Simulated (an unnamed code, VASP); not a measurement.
**Two plane-wave programs on BaMgSbF**

```
CELL_PARAMETERS angstrom
4.56152 0.00000 0.00000
0.00000 4.56152 0.00000
0.00000 0.00000 9.68860
ATOMIC_POSITIONS crystal
Ba 0.50000 0.00000 0.13900
Ba 0.00000 0.50000 0.86100
Sb 0.50000 0.00000 0.68007
Sb 0.00000 0.50000 0.31993
Mg 0.50000 0.50000 0.50000
Mg 0.00000 0.00000 0.50000
F 0.50000 0.50000 0.00000
F 0.00000 0.00000 0.00000
```

Alike in both runs: functional PBEsol; k mesh 6 × 6 × 4; occupations gaussian, width 0.02 eV; no spin polarisation.

The unnamed code relaxed the structure, and its values are those at the end. VASP's run is a single point on that final structure, the one shown.

|  | VASP | unnamed code |
| --- | --- | --- |
| version | VASP 6.6.1 | unnamed code |
| potentials or method | VASP PAW PBE potentials, release 64 (Ba_sv, Sb_d_GW, Mg_sv, F) | scalar-relativistic, plane waves, PAW |
| plane-wave cutoff (eV) | 840 | 420 |
| valence electrons in the cell | 84 | 84 |

The unnamed code gave:

* gap on the k mesh at the Fermi level (eV): 1.16
* least direct gap on the mesh (eV): 1.16
* pressure (GPa): 0.0
* rms of the force components (eV/Å): 0.000

Question: Which values does VASP return?

Answer: gap on the k mesh at the Fermi level (eV): 1.14; least direct gap on the mesh (eV): 1.14; pressure (GPa): 0.5; rms of the force components (eV/Å): 0.036.

VASP's potentials were made for PBE, not for PBEsol.

Spin-orbit coupling is off throughout.

Run times:

|  | unnamed code | VASP |
| --- | --- | --- |
| wall time | 52 s | not given |
| run on | 4 threads | 1 core |
| processor | Arm Neoverse V1 | Intel Xeon Platinum 8259CL (Skylake/Cascade Lake) |
| launch command | `dft run input.yaml --threads 4 --pin off --max-ram 10240MiB --backend cpu --events-out ev --progress --plain --runs-dir out` | `mpirun -np 1 vasp_std > vasp.out` |

Each time is that of a single run on a host shared with other jobs, which can slow it. The unnamed code's time covers its whole relaxation, of 8 steps. The unnamed code was a development build.
